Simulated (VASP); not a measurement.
# CSe2 (Cmce) in VASP: single point with PBE

Aim: the single point of CSe2 with PBE.

All numbers are computed with VASP 6.6.1; they aren't measurements. Logs are shortened: lines on timing, memory, paths and dates and some standing lists are left out, and cuts for length are marked.

## (1) The cell of the first run

It takes space group Cmce (No. 64, orthorhombic). Conventional cell: a = 6.236 Å, b = 5.592 Å, c = 8.628 Å, α = 90.00°, β = 90.00°, γ = 90.00°. Within 2.2 Å of C (site symmetry 2/m) lie 2 Se at 1.66 Å. Se (site symmetry m) has 1 C at 1.66 Å within 2.2 Å.

## (2) Single point, PBE

POSCAR

```
CSe2
1.0
    3.1177540000      2.7958680000      0.0000000000
    3.1177540000     -2.7958680000      0.0000000000
    0.0000000000      0.0000000000     -8.6275700000
C Se
2 4
Direct
    0.0000000000      0.0000000000      0.0000000000
    0.5000000000      0.5000000000      0.5000000000
    0.2237000000      0.7763000000      0.8732000000
    0.2763000000      0.7237000000      0.3732000000
    0.7763000000      0.2237000000      0.1268000000
    0.7237000000      0.2763000000      0.6268000000
```

INCAR.step1

```
SYSTEM = CSe2
PREC = Accurate ; ENCUT = 520
EDIFF = 1E-6 ; ISMEAR = -1
SIGMA = 0.1 ; LREAL = .False.
LASPH = .True. ; NELM = 120
ALGO = Normal ; ISIF = 2
LWAVE = .False. ; LCHARG = .True.
GGA = PE ; NBANDS = 25
GGA_COMPAT = .False. ; NEDOS = 2001
LORBIT = 11
```

KPOINTS.step1

```
Automatic mesh
0
Gamma
  6 6 3
  0 0 0
```

INCAR.step2

```
SYSTEM = CSe2
PREC = Accurate ; ENCUT = 520
EDIFF = 1E-6 ; ISMEAR = -5
SIGMA = 0.1 ; LREAL = .False.
LASPH = .True. ; NELM = 120
ALGO = Normal ; ISIF = 2
LWAVE = .False. ; LCHARG = .False.
GGA = PE ; LORBIT = 11
NEDOS = 1001 ; ICHARG = 11
GGA_COMPAT = .False.
```

KPOINTS.step2

```
Automatic mesh
0
Gamma
  9 9 5
  0 0 0
```

Potentials or basis: VASP PAW PBE potentials, release 64 (C, Se).

The run is started by

```bash
cat potpaw_PBE.64/C/POTCAR potpaw_PBE.64/Se/POTCAR > POTCAR
cp INCAR.step1 INCAR
cp KPOINTS.step1 KPOINTS
mpirun -np 1 vasp_std > vasp.out
cp INCAR.step2 INCAR
cp KPOINTS.step2 KPOINTS
mpirun -np 1 vasp_std > vasp.out
```

OUTCAR:

```text
SYSTEM = CSe2
   PREC = Accurate
   ENCUT = 520
   EDIFF = 1E-6
   ISMEAR = -5
   LREAL = .False.
   LASPH = .True.
   NELM = 120
   ISIF = 2
   GGA = PE
   LORBIT = 11
   ICHARG = 11

 ion  position               nearest neighbor table
   1  0.000  0.000  0.000-   3 1.66   5 1.66
   2  0.500  0.500  0.500-   4 1.66   6 1.66
   3  0.224  0.776  0.873-   1 1.66
   4  0.276  0.724  0.373-   2 1.66
   5  0.776  0.224  0.127-   1 1.66
   6  0.724  0.276  0.627-   2 1.66

  LATTYP: Found a base centered orthorhombic cell.
 ALAT       =     5.5917360000
 B/A-ratio  =     1.1151291835
 C/A-ratio  =     1.5429144008

  Lattice vectors:

 A1 = (  -3.1177540000,   2.7958680000,   0.0000000000)
 A2 = (   3.1177540000,   2.7958680000,   0.0000000000)
 A3 = (   0.0000000000,   0.0000000000,  -8.6275700000)

Analysis of symmetry for initial positions (statically):
=====================================================================
 Subroutine PRICEL returns:
 Original cell was already a primitive cell.

 Routine SETGRP: Setting up the symmetry group for a
 base centered orthorhombic supercell.

 Subroutine GETGRP returns: Found  8 space group operations
 (whereof  4 operations were pure point group operations)
 out of a pool of  8 trial point group operations.

The static configuration has the point symmetry C_2h.
 The point group associated with its full space group is D_2h.

Analysis of symmetry for dynamics (positions and initial velocities):
=====================================================================
 Subroutine PRICEL returns:
 Original cell was already a primitive cell.

 Routine SETGRP: Setting up the symmetry group for a
 base centered orthorhombic supercell.

 Subroutine GETGRP returns: Found  8 space group operations
 (whereof  4 operations were pure point group operations)
 out of a pool of  8 trial point group operations.

The dynamic configuration has the point symmetry C_2h.
 The point group associated with its full space group is D_2h.

 Subroutine INISYM returns: Found  8 space group operations
 (whereof  4 operations are pure point group operations),
 and found     1 'primitive' translations

----------------------------------------------------------------------------------------

                                     Primitive cell

  volume of cell :     150.4101

  direct lattice vectors                    reciprocal lattice vectors
     3.117754000  2.795868000  0.000000000     0.160371857  0.178835338  0.000000000
     3.117754000 -2.795868000  0.000000000     0.160371857 -0.178835338  0.000000000
     0.000000000  0.000000000 -8.627570000     0.000000000  0.000000000 -0.115907492

  length of vectors
     4.187752127  4.187752127  8.627570000     0.240210764  0.240210764  0.115907492

  position of ions in fractional coordinates (direct lattice)
     0.000000000  0.000000000  0.000000000
     0.500000000  0.500000000  0.500000000
     0.223700000  0.776300000  0.873200000
     0.276300000  0.723700000  0.373200000
     0.776300000  0.223700000  0.126800000
     0.723700000  0.276300000  0.626800000

  ion indices of the primitive-cell ions
   primitive index   ion index
                 1           1
                 2           2
                 3           3
                 4           4
                 5           5
                 6           6

----------------------------------------------------------------------------------------

 KPOINTS: Automatic mesh

Automatic generation of k-mesh.
 Grid dimensions read from file:
 generate k-points for:    9    9    5

 Generating k-lattice:

  Cartesian coordinates                     Fractional coordinates (reciprocal lattice)
     0.017819095  0.019870593  0.000000000     0.111111111  0.000000000  0.000000000
     0.017819095 -0.019870593  0.000000000     0.000000000  0.111111111  0.000000000
     0.000000000  0.000000000 -0.023181498     0.000000000  0.000000000  0.200000000

  Length of vectors
     0.026690085  0.026690085  0.023181498

  Shift w.r.t. Gamma in fractional coordinates (k-lattice)
     0.000000000  0.000000000  0.000000000

 TETIRR: Found    611 inequivalent tetrahedra from     2430

 Subroutine IBZKPT returns following result:
 ===========================================

 Found     75 irreducible k-points:

 Following reciprocal coordinates:
            Coordinates               Weight
  0.000000  0.000000  0.000000      1.000000
  0.111111 -0.000000  0.000000      4.000000
  0.222222  0.000000  0.000000      4.000000
  0.333333  0.000000  0.000000      4.000000
  0.444444  0.000000  0.000000      4.000000
  0.111111  0.111111  0.000000      2.000000
[... 16 lines left out ...]
 -0.333333  0.333333  0.000000      2.000000
  0.444444  0.444444  0.000000      2.000000
 [... further k-points ...]
   k-points           NKPTS =     75   k-points in BZ     NKDIM =     75   number of bands    NBANDS=     20
   number of dos      NEDOS =   1001   number of ions     NIONS =      6
   total plane-waves  NPLWV =  65536
   dimension x,y,z NGX =    32 NGY =   32 NGZ =   64
   dimension x,y,z NGXF=    64 NGYF=   64 NGZF=  128
   ions per type =               2   4
   NGX,Y,Z   is equivalent  to a cutoff of  12.70, 12.70, 12.33 a.u.
   NGXF,Y,Z  is equivalent  to a cutoff of  25.41, 25.41, 24.66 a.u.
 SYSTEM =  CSe2
   PREC   = accura    normal or accurate (medium, high low for compatibility)
   ISTART =      0    job   : 0-new  1-cont  2-samecut
   ICHARG =     11    charge: 1-file 2-atom 10-const
   ISPIN  =      1    spin polarized calculation?
   LNONCOLLINEAR =      F non collinear calculations
   LSORBIT =      F    spin-orbit coupling
   LASPH  =      T    aspherical Exc in radial PAW
   ENCUT  =  520.0 eV  38.22 Ry    6.18 a.u.   7.79  7.79 16.04*2*pi/ulx,y,z
   NELM   =    120;   NELMIN=  2; NELMDL=  0     # of ELM steps
   EDIFF  = 0.1E-05   stopping-criterion for ELM
   LREAL  =      F    real-space projection
   EDIFFG = 0.1E-04   stopping-criterion for IOM
   NSW    =      0    number of steps for IOM
   IBRION =     -1    ionic relax: 0-MD 1-quasi-New 2-CG
   NFREE  =      0    steps in history (QN), initial steepest desc. (CG)
   ISIF   =      2    stress and relaxation
   ISYM   =      2    0-nonsym 1-usesym 2-fastsym
   POTIM  = 0.5000    time-step for ionic-motion
   TEBEG  =    0.0;   TEEND  =   0.0 temperature during run
   PSTRESS=    0.0 pullay stress
   NELECT =      32.0000    total number of electrons
   NUPDOWN=      -1.0000    fix difference up-down
   EMIN   =  10.00;   EMAX   =-10.00  energy-range for DOS
   EFERMI =   0.00;   METHOD = LEGACY
   ISMEAR =    -5;   SIGMA  =   0.10  broadening in eV -4-tet -1-fermi 0-gaus
   EFERMI_NEDOS =   21; number of points for ismear=-14 and -15
   IALGO  =     38    algorithm
   IMIX   =      4    mixing-type and parameters
     AMIX     =   0.40;   BMIX     =  1.00
     AMIX_MAG =   1.60;   BMIX_MAG =  1.00
  volume/ion in A,a.u.               =      25.07       169.17
  Fermi-wavevector in a.u.,A,eV,Ry     =   0.977310  1.846849 12.995407  0.955135
  Thomas-Fermi vector in A             =   2.107998
   LORBIT       =     11    0 simple, 1 ext, 2 COOP (PROOUT), +10 PAW based schemes
   GGA     = PE    functional components
   LHFCALC =     F    Hartree Fock is set to
   AEXX    =    0.0000 exact exchange contribution
   IVDW    =     0    specifies the selected vdW correction
   LEPSILON=     F    determine dielectric tensor
   LRPA    =     F    only Hartree local field effects (RPA)
 non-spin polarized calculation
 Fermi weights with tetrahedron method with Bloechl corrections
  energy-cutoff  :      520.00
  volume of cell :      150.41
 maximum number of plane-waves:      4074

 number of electron      31.9999997 magnetization

 Free energy of the ion-electron system (eV)
  ---------------------------------------------------
  ext. energy  EPLUGINS =         0.00000000
  ---------------------------------------------------
  free energy    TOTEN  =       -27.91746715 eV

  energy without entropy =      -27.91746715  energy(sigma->0) =      -27.91746715

 E-fermi :   1.2195     XC(G=0):  -8.3251

 val. band max:        1.2063779886   @ k =  -0.4444   0.4444   0.0000
 cond. band min:       2.7805498138   @ k =   0.0000   0.0000   0.0000
 fundamental gap:      1.5741718253
 Fermi energy:         1.2195028916

 k-point     1 :       0.0000    0.0000    0.0000
  band No.  band energies     occupation
      1     -14.6041      2.00000
      2     -14.3244      2.00000
      3     -12.4853      2.00000
      4     -12.0701      2.00000
      5      -6.4306      2.00000
      6      -5.8343      2.00000
[... 12 lines left out ...]
     19       3.9347      0.00000
     20       4.5700      0.00000

 k-point     2 :       0.1111   -0.0000    0.0000
  band No.  band energies     occupation
      1     -14.5753      2.00000
      2     -14.3095      2.00000
      3     -12.4808      2.00000
      4     -12.0952      2.00000
      5      -6.4381      2.00000
      6      -5.8496      2.00000
[... 12 lines left out ...]
     19       3.8944      0.00000
     20       4.4263      0.00000
[... 465 lines left out ...]
      3     -12.3883      2.00000
      4     -12.3563      2.00000
      5      -6.4096      2.00000
      6      -6.1246      2.00000
[... 12 lines left out ...]
     19       4.0420      0.00000
     20       4.7765      0.00000

 k-point    24 :       0.4444    0.4444    0.0000
  band No.  band energies     occupation
      1     -14.2148      2.00000
      2     -14.0783      2.00000
      3     -12.3753      2.00000
      4     -12.2849      2.00000
      5      -6.4378      2.00000
      6      -6.2800      2.00000
[... 12 lines left out ...]
     19       4.8743      0.00000
     20       5.0198      0.00000

 [... further k-points ...]

------------------------ aborting loop because EDIFF is reached ----------------------------------------

  FORCE on cell =-STRESS in cart. coord.  units (eV):
  Direction    XX          YY          ZZ          XY          YZ          ZX
  --------------------------------------------------------------------------------------
  -------------------------------------------------------------------------------------
  Total        2.5382114      9.7746635      8.0921787      0.0000000     -0.0000000      0.0000000
  in kB       27.0371794    104.1202974     86.1983697      0.0000000     -0.0000000      0.0000000
  external PRESSURE =      72.4519488 kB  Pullay stress =       0.0000000 kB

 VOLUME and BASIS-vectors are now :
 -----------------------------------------------------------------------------
  energy-cutoff  :      520.00
  volume of cell :      150.41
      direct lattice vectors                 reciprocal lattice vectors
     3.117754000  2.795868000  0.000000000     0.160371857  0.178835338  0.000000000
     3.117754000 -2.795868000  0.000000000     0.160371857 -0.178835338  0.000000000
     0.000000000  0.000000000 -8.627570000     0.000000000  0.000000000 -0.115907492

 POSITION                                       TOTAL-FORCE (eV/Angst)
 -----------------------------------------------------------------------------------
      0.00000      0.00000      0.00000         0.000000      0.000000      0.000000
      3.11775      0.00000     -4.31379        -0.000000     -0.000000      0.000000
      3.11775     -1.54500     -7.53359        -0.000000      1.466994      1.304680
      3.11775     -1.25087     -3.21981        -0.000000     -1.466994      1.304680
      3.11775      1.54500     -1.09398        -0.000000     -1.466994     -1.304680
      3.11775      1.25087     -5.40776        -0.000000      1.466994     -1.304680
 -----------------------------------------------------------------------------------
    total drift:                                0.000000      0.000000     -0.000000

  FREE ENERGIE OF THE ION-ELECTRON SYSTEM (eV)
  ---------------------------------------------------
  free  energy   TOTEN  =       -27.9174671525 eV

  energy  without entropy=      -27.9174671525  energy(sigma->0) =      -27.91746715

 total charge

# of ion       s       p       d       tot
------------------------------------------
    1        0.905   1.546   0.000   2.451
    2        0.905   1.546   0.000   2.451
    3        1.484   2.388   0.097   3.969
    4        1.484   2.388   0.097   3.969
    5        1.484   2.388   0.097   3.969
    6        1.484   2.388   0.097   3.969
--------------------------------------------------
tot          7.747  12.642   0.389  20.778
```

It took 3.2 min on 1 thread of Intel Xeon 8481C, shared host; peak memory 0.35 GiB.

Results:

```
Valence electrons inside the program's atomic spheres : C 2.45; Se 3.97
```

Levels at points of the mesh, in eV from the valence-band top:
```
           k point  band 12  band 13  band 14  band 15  band 16  band 17  band 18  band 19  band 20
(0.00, 0.00, 0.00)    -2.71    -1.79    -1.47    -1.38    -0.66     1.57     2.08     2.73     3.36
```

Caveat: this functional lacks dispersion, which holds the molecules together, so the pressure and a relaxed volume are unreliable.
